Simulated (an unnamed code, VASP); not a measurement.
BN in VASP and in the unnamed code

```xyz
2
Lattice="0.0000 1.7899 1.7899 1.7899 0.0000 1.7899 1.7899 1.7899 0.0000" Properties=species:S:1:pos:R:3 pbc="T T T"
B     0.0000    0.0000    0.0000
N     0.8950    0.8950    0.8950
```

Alike in both runs: functional LDA; k mesh 12 × 12 × 12; occupations fermi-dirac, width 0.02 eV; no spin polarisation.

The unnamed code relaxed the structure, and its values are those at the end. VASP's run is a single point on that final structure, the one shown.

```csv
,VASP,unnamed code
version,VASP 6.6.1,unnamed code
potentials or method,"VASP PAW LDA potentials, release 64 (B, N), cutoff 520 eV",PAW plane waves
valence electrons in the cell,8,8
```

VASP gave:

```
gap on the k mesh at the Fermi level (eV) : 4.38
pressure (GPa)                            : 1.2
```

Question: What did the unnamed code give for the same quantities?

Answer: gap on the k mesh at the Fermi level (eV): 4.39; pressure (GPa): 0.0.

LDA's correlation is that of Perdew and Zunger in VASP and of Perdew and Wang (1992) in the unnamed code.

How long it took:

|  | VASP | unnamed code |
| --- | --- | --- |
| wall time | not given | 1.5 s |
| run on | 1 core | 2 threads |
| processor | AMD EPYC 7R43 (Zen 3) | AMD EPYC 9R45 (Zen 5) |
| launch command | `mpirun -np 1 vasp_std > vasp.out` | `dft run input.yaml --threads 2 --pin off --max-ram 5632MiB --backend cpu --events-out ev --progress --plain --runs-dir out` |

Each time is that of a single run on a host shared with other jobs, which can slow it. The unnamed code's time covers its whole relaxation, of 7 steps. The unnamed code was a development build.
